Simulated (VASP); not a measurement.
A run of VASP 6.6.1 is set up as follows.

File INCAR:

```
SYSTEM = BaO
  PREC = Accurate
  ENCUT = 1340
  EDIFF = 1E-6
  ISMEAR = -1
  SIGMA = 0.05
  LREAL = .FALSE.
  LASPH = .TRUE.
  NELM = 120
  ALGO = Normal
  ISIF = 2
  LWAVE = .FALSE.
  LCHARG = .FALSE.
  GGA = PS
  IVDW = 12
  NBANDS = 15
  GGA_COMPAT = .FALSE.
```

File KPOINTS:

```
regular mesh
0
G
  8 8 8
  0 0 0
```

The input POSCAR:

```
BaO
1.0
    0.0000000000      2.7203218436      2.7203218436
    2.7203218436      0.0000000000      2.7203218436
    2.7203218436      2.7203218436      0.0000000000
Ba O
1 1
Direct
    0.0000000000      0.0000000000      0.0000000000
    0.5000000000      0.5000000000      0.5000000000
```

Potentials or basis: VASP PAW PBE potentials, release 64 (Ba_sv, O_h).

Launch:

```bash
$ cat potpaw_PBE.64/Ba_sv/POTCAR potpaw_PBE.64/O_h/POTCAR > POTCAR
$ mpirun -np 1 vasp_std > vasp.out
```

Problem. Predict the dispersion energy per atom.

Solution. -0.272 eV.

Problem. What does it give for the band gap on the k mesh?

Solution. 1.66 eV.

Problem. Estimate the pressure.

Solution. 2.1 GPa.

Caveat: the PAW data sets were made with another functional, which shifts forces and pressure a little; spin-orbit coupling is left out, which moves the levels of the heavy elements. As with any semilocal functional, this PBEsol gap is likely too small.

Cost: the PBEsol+D3(BJ) single point behind this (2 atoms in its input) took 46 s of wall time on one MPI rank of AMD EPYC 7R13 (Zen 3). The host was shared with other jobs.
